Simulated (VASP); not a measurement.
# MoS2 in VASP: single point with PBEsol

Aim: the single point of MoS2 with PBEsol.

All numbers are computed with VASP 6.6.1; they aren't measurements. Logs are shortened: lines on timing, memory, paths and dates and some standing lists are left out, and cuts for length are marked.

### 1 The cell of the first run

The cell holds a slab with vacuum, 9 atoms: a = 3.184 Å, b = 3.184 Å, c = 28.387 Å, α = 90.00°, β = 90.00°, γ = 120.00°.

### 2 Single point, PBEsol

Input file INCAR:

```
SYSTEM = MoS2
  PREC = Accurate
  ENCUT = 520
  EDIFF = 1E-7
  ISMEAR = -1
  SIGMA = 0.05
  LREAL = .False.
  LASPH = .True.
  NELM = 100
  ALGO = Normal
  ISIF = 2
  LWAVE = .False.
  LCHARG = .False.
  GGA = PS
  NBANDS = 49
```

Input file KPOINTS:

```
regular mesh
0
Gamma
  9 9 1
  0 0 0
```

Input file POSCAR:

```
MoS2
1.0
    3.1840155200      0.0000000000      0.0000000000
   -1.5920077600      2.7574383200      0.0000000000
    0.0000000000      0.0000000000     28.3873198000
Mo S
3 6
Direct
    0.6666666717      0.3333333309      0.0000000000
    0.3333333301      0.6666666727      0.7718352301
    0.3333333301      0.6666666727      0.2281647699
    0.3333333301      0.6666666727      0.0546658801
    0.6666666717      0.3333333309      0.8265069100
    0.6666666717      0.3333333309      0.2828124901
    0.3333333301      0.6666666727      0.9453341199
    0.6666666717      0.3333333309      0.7171875099
    0.6666666717      0.3333333309      0.1734930900
```

Potentials or basis: VASP PAW PBE potentials, release 64 (Mo_sv, S).

Command:

```
$ cat potpaw_PBE.64/Mo_sv/POTCAR potpaw_PBE.64/S/POTCAR > POTCAR
$ mpirun -np 1 vasp_std > vasp.out
```

OUTCAR:

```text
SYSTEM = MoS2
   PREC = Accurate
   ENCUT = 520
   EDIFF = 1E-7
   ISMEAR = -1
   LREAL = .False.
   LASPH = .True.
   NELM = 100
   ISIF = 2
   GGA = PS

 ion  position               nearest neighbor table
   1  0.667  0.333  0.000-   4 2.41   7 2.41   4 2.41   7 2.41   4 2.41   7 2.41
   2  0.333  0.667  0.772-   8 2.41   8 2.41   8 2.41   5 2.41   5 2.41   5 2.41
   3  0.333  0.667  0.228-   6 2.41   6 2.41   6 2.41   9 2.41   9 2.41   9 2.41
   4  0.333  0.667  0.055-   1 2.41   1 2.41   1 2.41
   5  0.667  0.333  0.827-   2 2.41   2 2.41   2 2.41
   6  0.667  0.333  0.283-   3 2.41   3 2.41   3 2.41
   7  0.333  0.667  0.945-   1 2.41   1 2.41   1 2.41
   8  0.667  0.333  0.717-   2 2.41   2 2.41   2 2.41
   9  0.667  0.333  0.173-   3 2.41   3 2.41   3 2.41

  LATTYP: Found a hexagonal cell.
 ALAT       =     3.1840155200
 C/A-ratio  =     8.9155720573

  Lattice vectors:

 A1 = (   3.1840155200,   0.0000000000,   0.0000000000)
 A2 = (  -1.5920077600,   2.7574383200,   0.0000000000)
 A3 = (   0.0000000000,   0.0000000000,  28.3873198000)

Analysis of symmetry for initial positions (statically):
=====================================================================
 Subroutine PRICEL returns:
 Original cell was already a primitive cell.

 Routine SETGRP: Setting up the symmetry group for a
 hexagonal supercell.

 Subroutine GETGRP returns: Found 12 space group operations
 (whereof 12 operations were pure point group operations)
 out of a pool of 24 trial point group operations.

The static configuration has the point symmetry D_3h.

Analysis of symmetry for dynamics (positions and initial velocities):
=====================================================================
 Subroutine PRICEL returns:
 Original cell was already a primitive cell.

 Routine SETGRP: Setting up the symmetry group for a
 hexagonal supercell.

 Subroutine GETGRP returns: Found 12 space group operations
 (whereof 12 operations were pure point group operations)
 out of a pool of 24 trial point group operations.

The dynamic configuration has the point symmetry D_3h.

 Subroutine INISYM returns: Found 12 space group operations
 (whereof 12 operations are pure point group operations),
 and found     1 'primitive' translations

[... 96 lines left out ...]
   LREAL  =      F    real-space projection
   EDIFFG = 0.1E-05   stopping-criterion for IOM
   NSW    =      0    number of steps for IOM
   IBRION =     -1    ionic relax: 0-MD 1-quasi-New 2-CG
   NFREE  =      0    steps in history (QN), initial steepest desc. (CG)
   ISIF   =      2    stress and relaxation
   ISYM   =      2    0-nonsym 1-usesym 2-fastsym
   POTIM  = 0.5000    time-step for ionic-motion
   TEBEG  =    0.0;   TEEND  =   0.0 temperature during run
   PSTRESS=    0.0 pullay stress
   NELECT =      78.0000    total number of electrons
   NUPDOWN=      -1.0000    fix difference up-down
   EMIN   =  10.00;   EMAX   =-10.00  energy-range for DOS
   EFERMI =   0.00;   METHOD = LEGACY
   ISMEAR =    -1;   SIGMA  =   0.05  broadening in eV -4-tet -1-fermi 0-gaus
   EFERMI_NEDOS =   21; number of points for ismear=-14 and -15
   IALGO  =     38    algorithm
   IMIX   =      4    mixing-type and parameters
     AMIX     =   0.40;   BMIX     =  1.00
     AMIX_MAG =   1.60;   BMIX_MAG =  1.00
  volume/ion in A,a.u.               =      27.69       186.88
  Fermi-wavevector in a.u.,A,eV,Ry     =   1.111487  2.100407 16.808697  1.235404
  Thomas-Fermi vector in A             =   2.248051
   LORBIT       =      0    0 simple, 1 ext, 2 COOP (PROOUT), +10 PAW based schemes
   GGA     = PS    functional components
   LHFCALC =     F    Hartree Fock is set to
   AEXX    =    0.0000 exact exchange contribution
   IVDW    =     0    specifies the selected vdW correction
   LEPSILON=     F    determine dielectric tensor
   LRPA    =     F    only Hartree local field effects (RPA)
 non-spin polarized calculation
  energy-cutoff  :      520.00
  volume of cell :      249.23
 maximum number of plane-waves:      6744
 NGX is ok and might be reduce to    24

 number of electron      77.9999999 magnetization

 Free energy of the ion-electron system (eV)
  ---------------------------------------------------
  ext. energy  EPLUGINS =         0.00000000
  ---------------------------------------------------
  free energy    TOTEN  =       -70.27310950 eV

  energy without entropy =      -70.27310885  energy(sigma->0) =      -70.27310918

 E-fermi :   3.2324     XC(G=0):  -7.5137

 val. band max:        2.6894137626   @ k =   0.0000   0.0000   0.0000
 cond. band min:       3.8654797419   @ k =   0.3333   0.3333   0.0000
 fundamental gap:      1.1760659794
 Fermi energy:         3.2324015508

 k-point     1 :       0.0000    0.0000    0.0000
  band No.  band energies     occupation
      1     -58.5244      2.00000
      2     -58.5238      2.00000
      3     -58.5238      2.00000
      4     -32.7040      2.00000
      5     -32.7033      2.00000
      6     -32.7033      2.00000
[... 613 lines left out ...]
     48       5.8123      0.00000
     49       7.0987      0.00000

------------------------ aborting loop because EDIFF is reached ----------------------------------------

  FORCE on cell =-STRESS in cart. coord.  units (eV):
  Direction    XX          YY          ZZ          XY          YZ          ZX
  --------------------------------------------------------------------------------------
  -------------------------------------------------------------------------------------
  Total       -4.1995295     -4.1995295     -1.5865949     -0.0000000      0.0000000     -0.0000000
  in kB      -26.9963995    -26.9963994    -10.1993214     -0.0000000      0.0000000     -0.0000000
  external PRESSURE =     -21.3973734 kB  Pullay stress =       0.0000000 kB

 VOLUME and BASIS-vectors are now :
 -----------------------------------------------------------------------------
  energy-cutoff  :      520.00
  volume of cell :      249.23
      direct lattice vectors                 reciprocal lattice vectors
     3.184015520  0.000000000  0.000000000     0.314068821  0.181327719  0.000000000
    -1.592007760  2.757438320  0.000000000     0.000000000  0.362655437  0.000000000
     0.000000000  0.000000000 28.387319800     0.000000000  0.000000000  0.035226996

 POSITION                                       TOTAL-FORCE (eV/Angst)
 -----------------------------------------------------------------------------------
      1.59201      0.91915      0.00000        -0.000000     -0.000000      0.000000
     -0.00000      1.83829     21.91033         0.000000      0.000000     -0.000955
     -0.00000      1.83829      6.47699         0.000000      0.000000      0.000955
     -0.00000      1.83829      1.55182         0.000000     -0.000000     -0.123014
      1.59201      0.91915     23.46232        -0.000000     -0.000000     -0.123554
      1.59201      0.91915      8.02829         0.000000     -0.000000     -0.146910
     -0.00000      1.83829     26.83550         0.000000     -0.000000      0.123014
      1.59201      0.91915     20.35903         0.000000     -0.000000      0.146910
      1.59201      0.91915      4.92500        -0.000000     -0.000000      0.123554
 -----------------------------------------------------------------------------------
    total drift:                                0.000017     -0.000051      0.000000

  FREE ENERGIE OF THE ION-ELECTRON SYSTEM (eV)
  ---------------------------------------------------
  free  energy   TOTEN  =       -70.2731095009 eV

  energy  without entropy=      -70.2731088540  energy(sigma->0) =      -70.27310918
```

OSZICAR:

```text
N       E                     dE             d eps       ncg     rms          rms(c)
DAV:   1     0.678134998072E+03    0.67813E+03   -0.42568E+04  1368   0.142E+03
DAV:   2    -0.291308724159E+02   -0.70727E+03   -0.68469E+03  1453   0.358E+02
DAV:   3    -0.730846980350E+02   -0.43954E+02   -0.43045E+02  1440   0.800E+01
DAV:   4    -0.747693664447E+02   -0.16847E+01   -0.16755E+01  1557   0.148E+01
[... 16 lines left out ...]
DAV:  21    -0.702731030649E+02   -0.18770E-04   -0.44601E-07  1096   0.226E-03    0.160E-03
DAV:  22    -0.702731081320E+02   -0.50671E-05   -0.10858E-07   951   0.903E-04    0.659E-04
DAV:  23    -0.702731091888E+02   -0.10567E-05   -0.26300E-08   856   0.428E-04    0.267E-04
DAV:  24    -0.702731094535E+02   -0.26471E-06   -0.79231E-09   830   0.214E-04    0.166E-04
DAV:  25    -0.702731095009E+02   -0.47401E-07   -0.21741E-09   768   0.135E-04
   1 F= -.70273110E+02 E0= -.70273109E+02  d E =-.646879E-06
```

stdout:

```text
POSCAR found type information on POSCAR MoS
 POSCAR found :  2 types and       9 ions
 scaLAPACK will be used
 -----------------------------------------------------------------------------
|                                                                             |
|                                                                             |
|     You enforced a specific xc type in the INCAR file but a different       |
|     I HOPE YOU KNOW WHAT YOU ARE DOING!                                     |
|                                                                             |
 -----------------------------------------------------------------------------

 LDA part: xc-table for (Slater+PW92), standard interpolation
 POSCAR, INCAR and KPOINTS ok, starting setup
 FFT: planning ... GRIDC
 FFT: planning ... GRID_SOFT
 FFT: planning ... GRID
 WAVECAR not read
 entering main loop
```

Wall time 3.5 min (1 thread of Intel Xeon Platinum 8488C (Sapphire Rapids), shared host); peak memory 0.39 GiB.

Results:

- Free energy: -70.2731 eV
- Largest force: 0.147 eV/Å
- Band gap on the k mesh: 1.18 eV (least direct gap 1.63 eV)

Forces on the atoms (eV/Å):
```
Mo   0.000  0.000  0.000
Mo   0.000  0.000 -0.001
Mo   0.000  0.000  0.001
S    0.000  0.000 -0.123
S    0.000  0.000 -0.124
S    0.000  0.000 -0.147
S    0.000  0.000  0.123
S    0.000  0.000  0.147
S    0.000  0.000  0.124
```

Levels at points of the mesh, in eV from the valence-band top:
```csv
k point,band 36,band 37,band 38,band 39,band 40,band 41,band 42,band 43
"(0.00, 0.00, 0.00)",-1.63,-0.65,-0.28,0.00,2.31,2.31,2.31,2.31
```

Caveat: there is no dipole correction, which matters where the two faces differ; the PAW data sets were made with another functional, which shifts forces and pressure a little.
